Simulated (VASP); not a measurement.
# Pb (Fd-3m) in VASP: single point with PBEsol

Aim: the single point of Pb with PBEsol.

Program: VASP 6.6.1. These are calculated values, not measurements. Logs are shortened: lines on timing, memory, paths and dates and some standing lists are left out, and cuts for length are marked.

## Step 1: The cell of the first run

Symmetry: Fd-3m, No. 227, cubic system. Conventional cell: a = 6.983 Å, b = 6.983 Å, c = 6.983 Å, α = 90.00°, β = 90.00°, γ = 90.00°. Within 4.0 Å of Pb (site symmetry -43m) lie 4 Pb at 3.02 Å.

This isn't the form of Pb at room conditions, which is fcc.

## Step 2: Single point, PBEsol

Contents of INCAR:

```
  PREC = Accurate
  ENCUT = 500
  EDIFF = 1E-6
  ISMEAR = 1
  SIGMA = 0.05
  LREAL = False
  LASPH = True
  NELM = 120
  ALGO = Normal
  ISIF = 2
  LWAVE = False
  LCHARG = True
  GGA = PS
  LELF = True
  LVHAR = True
  NBANDS = 21
  GGA_COMPAT = False
```

Contents of KPOINTS:

```
Automatic mesh
0
Gamma
  5 5 5
```

Contents of POSCAR:

```
Pb
1.0
    0.0000000000      3.4913895305      3.4913895305
    3.4913895305      0.0000000000      3.4913895305
    3.4913895305      3.4913895305      0.0000000000
Pb
2
Direct
    1.0000000000      1.0000000000      1.0000000000
    0.2500000000      0.2500000000      0.2500000000
```

Potentials or basis: VASP PAW PBE potentials, release 64 (Pb_d).

Command:

```sh
cat potpaw_PBE.64/Pb_d/POTCAR > POTCAR
mpirun -np 1 vasp_std > vasp.out
```

OUTCAR:

```text
PREC = Accurate
   ENCUT = 500
   EDIFF = 1E-6
   ISMEAR = 1
   LREAL = False
   LASPH = True
   NELM = 120
   ISIF = 2
   GGA = PS

 ion  position               nearest neighbor table
   1  0.000  0.000  0.000-   2 3.02   2 3.02   2 3.02   2 3.02
   2  0.250  0.250  0.250-   1 3.02   1 3.02   1 3.02   1 3.02

  LATTYP: Found a face centered cubic cell.
 ALAT       =     6.9827790610

  Lattice vectors:

 A1 = (   0.0000000000,   3.4913895305,   3.4913895305)
 A2 = (   3.4913895305,   0.0000000000,   3.4913895305)
 A3 = (   3.4913895305,   3.4913895305,   0.0000000000)

Analysis of symmetry for initial positions (statically):
=====================================================================
 Subroutine PRICEL returns:
 Original cell was already a primitive cell.

 Routine SETGRP: Setting up the symmetry group for a
 face centered cubic supercell.

 Subroutine GETGRP returns: Found 48 space group operations
 (whereof 24 operations were pure point group operations)
 out of a pool of 48 trial point group operations.

The static configuration has the point symmetry T_d .
 The point group associated with its full space group is O_h .

Analysis of symmetry for dynamics (positions and initial velocities):
=====================================================================
 Subroutine PRICEL returns:
 Original cell was already a primitive cell.

 Routine SETGRP: Setting up the symmetry group for a
 face centered cubic supercell.

 Subroutine GETGRP returns: Found 48 space group operations
 (whereof 24 operations were pure point group operations)
 out of a pool of 48 trial point group operations.

The dynamic configuration has the point symmetry T_d .
 The point group associated with its full space group is O_h .

 Subroutine INISYM returns: Found 48 space group operations
 (whereof 24 operations are pure point group operations),
 and found     1 'primitive' translations

----------------------------------------------------------------------------------------

                                     Primitive cell

  volume of cell :      85.1187

  direct lattice vectors                    reciprocal lattice vectors
     0.000000000  3.491389530  3.491389530    -0.143209457  0.143209457  0.143209457
     3.491389530  0.000000000  3.491389530     0.143209457 -0.143209457  0.143209457
     3.491389530  3.491389530  0.000000000     0.143209457  0.143209457 -0.143209457

  length of vectors
     4.937570426  4.937570426  4.937570426     0.248046056  0.248046056  0.248046056

  position of ions in fractional coordinates (direct lattice)
     0.000000000  0.000000000  0.000000000
     0.250000000  0.250000000  0.250000000

  ion indices of the primitive-cell ions
   primitive index   ion index
                 1           1
                 2           2

----------------------------------------------------------------------------------------

 KPOINTS: Automatic mesh

Automatic generation of k-mesh.
 Grid dimensions read from file:
 generate k-points for:    5    5    5

 Generating k-lattice:

  Cartesian coordinates                     Fractional coordinates (reciprocal lattice)
    -0.028641891  0.028641891  0.028641891     0.200000000  0.000000000  0.000000000
     0.028641891 -0.028641891  0.028641891     0.000000000  0.200000000  0.000000000
     0.028641891  0.028641891 -0.028641891     0.000000000  0.000000000  0.200000000

  Length of vectors
     0.049609211  0.049609211  0.049609211

  Shift w.r.t. Gamma in fractional coordinates (k-lattice)
     0.000000000  0.000000000  0.000000000

 Subroutine IBZKPT returns following result:
 ===========================================

 Found     10 irreducible k-points:

 Following reciprocal coordinates:
            Coordinates               Weight
  0.000000  0.000000  0.000000      1.000000
  0.200000  0.000000  0.000000      8.000000
  0.400000  0.000000  0.000000      8.000000
  0.200000  0.200000  0.000000      6.000000
  0.400000  0.200000  0.000000     24.000000
 -0.400000  0.200000  0.000000     24.000000
 -0.200000  0.200000  0.000000     12.000000
  0.400000  0.400000  0.000000      6.000000
 -0.400000  0.400000  0.000000     12.000000
 -0.400000  0.400000  0.200000     24.000000
   k-points           NKPTS =     10   k-points in BZ     NKDIM =     10   number of bands    NBANDS=     21
   number of dos      NEDOS =    301   number of ions     NIONS =      2
   total plane-waves  NPLWV =  46656
   dimension x,y,z NGX =    36 NGY =   36 NGZ =   36
   dimension x,y,z NGXF=    72 NGYF=   72 NGZF=   72
   ions per type =               2
   NGX,Y,Z   is equivalent  to a cutoff of  12.12, 12.12, 12.12 a.u.
   NGXF,Y,Z  is equivalent  to a cutoff of  24.24, 24.24, 24.24 a.u.
 SYSTEM =  unknown system
   PREC   = accura    normal or accurate (medium, high low for compatibility)
   ISTART =      0    job   : 0-new  1-cont  2-samecut
   ICHARG =      2    charge: 1-file 2-atom 10-const
   ISPIN  =      1    spin polarized calculation?
   LNONCOLLINEAR =      F non collinear calculations
   LSORBIT =      F    spin-orbit coupling
   LASPH  =      T    aspherical Exc in radial PAW
   ENCUT  =  500.0 eV  36.75 Ry    6.06 a.u.   9.00  9.00  9.00*2*pi/ulx,y,z
   NELM   =    120;   NELMIN=  2; NELMDL= -5     # of ELM steps
   EDIFF  = 0.1E-05   stopping-criterion for ELM
   LREAL  =      F    real-space projection
   EDIFFG = 0.1E-04   stopping-criterion for IOM
   NSW    =      0    number of steps for IOM
   IBRION =     -1    ionic relax: 0-MD 1-quasi-New 2-CG
   NFREE  =      0    steps in history (QN), initial steepest desc. (CG)
   ISIF   =      2    stress and relaxation
   ISYM   =      2    0-nonsym 1-usesym 2-fastsym
   POTIM  = 0.5000    time-step for ionic-motion
   TEBEG  =    0.0;   TEEND  =   0.0 temperature during run
   PSTRESS=    0.0 pullay stress
   NELECT =      28.0000    total number of electrons
   NUPDOWN=      -1.0000    fix difference up-down
   EMIN   =  10.00;   EMAX   =-10.00  energy-range for DOS
   EFERMI =   0.00;   METHOD = LEGACY
   ISMEAR =     1;   SIGMA  =   0.05  broadening in eV -4-tet -1-fermi 0-gaus
   EFERMI_NEDOS =   21; number of points for ismear=-14 and -15
   IALGO  =     38    algorithm
   IMIX   =      4    mixing-type and parameters
     AMIX     =   0.40;   BMIX     =  1.00
     AMIX_MAG =   1.60;   BMIX_MAG =  1.00
  volume/ion in A,a.u.               =      42.56       287.20
  Fermi-wavevector in a.u.,A,eV,Ry     =   1.130106  2.135591 17.376541  1.277140
  Thomas-Fermi vector in A             =   2.266802
   LORBIT       =      0    0 simple, 1 ext, 2 COOP (PROOUT), +10 PAW based schemes
   GGA     = PS    functional components
   LHFCALC =     F    Hartree Fock is set to
   AEXX    =    0.0000 exact exchange contribution
   IVDW    =     0    specifies the selected vdW correction
   LEPSILON=     F    determine dielectric tensor
   LRPA    =     F    only Hartree local field effects (RPA)
 non-spin polarized calculation
 Methfessel and Paxton  Order N= 1 SIGMA  =   0.05
  energy-cutoff  :      500.00
  volume of cell :       85.12
 maximum number of plane-waves:      2182
   NGX = 17   NGY = 17   NGZ = 17

 number of electron      27.9999991 magnetization

 Free energy of the ion-electron system (eV)
  ---------------------------------------------------
  ext. energy  EPLUGINS =         0.00000000
  ---------------------------------------------------
  free energy    TOTEN  =        -7.29805272 eV

  energy without entropy =       -7.29747147  energy(sigma->0) =       -7.29785897

 E-fermi :   3.6214     XC(G=0):  -8.4257

 val. band max:        3.5140925551   @ k =   0.2000   0.0000   0.0000
 cond. band min:       3.6470447774   @ k =   0.2000   0.0000   0.0000
 fundamental gap:      0.1329522223
 Fermi energy:         3.6213692461

 k-point     1 :       0.0000    0.0000    0.0000
  band No.  band energies     occupation
      1     -13.2772      2.00000
      2     -13.2772      2.00000
      3     -13.2772      2.00000
      4     -13.2058      2.00000
      5     -13.2058      2.00000
      6     -12.8205      2.00000
[... 13 lines left out ...]
     20      11.6613      0.00000
     21      11.6613      0.00000

 k-point     2 :       0.2000    0.0000    0.0000
  band No.  band energies     occupation
      1     -13.3022      2.00000
      2     -13.3022      2.00000
      3     -13.2691      2.00000
      4     -13.1678      2.00000
      5     -13.1678      2.00000
      6     -12.8629      2.00000
[... 13 lines left out ...]
     20      10.7704      0.00000
     21      10.7704      0.00000

 k-point     3 :       0.4000    0.0000    0.0000
  band No.  band energies     occupation
      1     -13.3192      2.00000
      2     -13.3192      2.00000
      3     -13.2550      2.00000
      4     -13.1345      2.00000
      5     -13.1345      2.00000
      6     -12.8887      2.00000
[... 13 lines left out ...]
     20      11.5300      0.00000
     21      11.5300      0.00000

 k-point     4 :       0.2000    0.2000    0.0000
  band No.  band energies     occupation
      1     -13.3007      2.00000
      2     -13.3007      2.00000
      3     -13.2912      2.00000
      4     -13.1668      2.00000
      5     -13.1218      2.00000
      6     -12.9454      2.00000
[... 13 lines left out ...]
     20       9.9379      0.00000
     21      12.3911      0.00000

 k-point     5 :       0.4000    0.2000    0.0000
  band No.  band energies     occupation
      1     -13.3410      2.00000
      2     -13.3214      2.00000
      3     -13.2443      2.00000
      4     -13.1205      2.00000
      5     -13.0740      2.00000
      6     -12.9959      2.00000
[... 13 lines left out ...]
     20      11.3520      0.00000
     21      12.4291      0.00000

 k-point     6 :      -0.4000    0.2000    0.0000
  band No.  band energies     occupation
      1     -13.3558      2.00000
      2     -13.3336      2.00000
      3     -13.2036      2.00000
      4     -13.1003      2.00000
      5     -13.0841      2.00000
      6     -12.9584      2.00000
[... 13 lines left out ...]
     20      11.3330      0.00000
     21      11.3829      0.00000

 k-point     7 :      -0.2000    0.2000    0.0000
  band No.  band energies     occupation
      1     -13.3288      2.00000
      2     -13.3279      2.00000
      3     -13.2345      2.00000
      4     -13.1484      2.00000
      5     -13.1088      2.00000
      6     -12.9245      2.00000
[... 13 lines left out ...]
     20      10.7577      0.00000
     21      11.2889      0.00000

 k-point     8 :       0.4000    0.4000    0.0000
  band No.  band energies     occupation
      1     -13.3335      2.00000
      2     -13.3335      2.00000
      3     -13.2414      2.00000
      4     -13.1122      2.00000
      5     -13.0652      2.00000
      6     -12.9775      2.00000
[... 13 lines left out ...]
     20      12.5568      0.00000
     21      13.4359      0.00000

 k-point     9 :      -0.4000    0.4000    0.0000
  band No.  band energies     occupation
      1     -13.3619      2.00000
      2     -13.3394      2.00000
      3     -13.1830      2.00000
      4     -13.1109      2.00000
      5     -13.0165      2.00000
      6     -12.9943      2.00000
[... 13 lines left out ...]
     20      12.1744      0.00000
     21      13.0998      0.00000

 k-point    10 :      -0.4000    0.4000    0.2000
  band No.  band energies     occupation
      1     -13.3593      2.00000
      2     -13.3498      2.00000
      3     -13.1746      2.00000
      4     -13.0698      2.00000
      5     -13.0568      2.00000
      6     -13.0135      2.00000
[... 13 lines left out ...]
     20      11.7226      0.00000
     21      13.1301      0.00000

------------------------ aborting loop because EDIFF is reached ----------------------------------------

  FORCE on cell =-STRESS in cart. coord.  units (eV):
  Direction    XX          YY          ZZ          XY          YZ          ZX
  --------------------------------------------------------------------------------------
  -------------------------------------------------------------------------------------
  Total       -0.3581470     -0.3581470     -0.3581470      0.0000000      0.0000000      0.0000000
  in kB       -6.7413518     -6.7413518     -6.7413518      0.0000000      0.0000000      0.0000000
  external PRESSURE =      -6.7413518 kB  Pullay stress =       0.0000000 kB

 VOLUME and BASIS-vectors are now :
 -----------------------------------------------------------------------------
  energy-cutoff  :      500.00
  volume of cell :       85.12
      direct lattice vectors                 reciprocal lattice vectors
     0.000000000  3.491389530  3.491389530    -0.143209457  0.143209457  0.143209457
     3.491389530  0.000000000  3.491389530     0.143209457 -0.143209457  0.143209457
     3.491389530  3.491389530  0.000000000     0.143209457  0.143209457 -0.143209457

 POSITION                                       TOTAL-FORCE (eV/Angst)
 -----------------------------------------------------------------------------------
      0.00000      0.00000      0.00000        -0.000000     -0.000000     -0.000000
      1.74569      1.74569      1.74569         0.000000      0.000000      0.000000
 -----------------------------------------------------------------------------------
    total drift:                                0.000000      0.000000      0.000000

  FREE ENERGIE OF THE ION-ELECTRON SYSTEM (eV)
  ---------------------------------------------------
  free  energy   TOTEN  =        -7.2980527233 eV

  energy  without entropy=       -7.2974714676  energy(sigma->0) =       -7.29785897
```

Run time: 14 s. Hardware: 1 thread of Intel Xeon 8481C, shared host; peak memory 0.2 GiB.

What came out:

| Item | Value |
| --- | --- |
| Free energy | -7.2981 eV |
| Pressure | -0.7 GPa |
| Band gap on the k mesh | zero (bands 14 and 15 overlap by 1.01 eV) |

Caveat: the PAW data sets were made with another functional, which shifts forces and pressure a little; spin-orbit coupling is left out, which moves the levels of the heavy elements.

The gap in the log of VASP goes by the Fermi energy; the results here count the filled bands.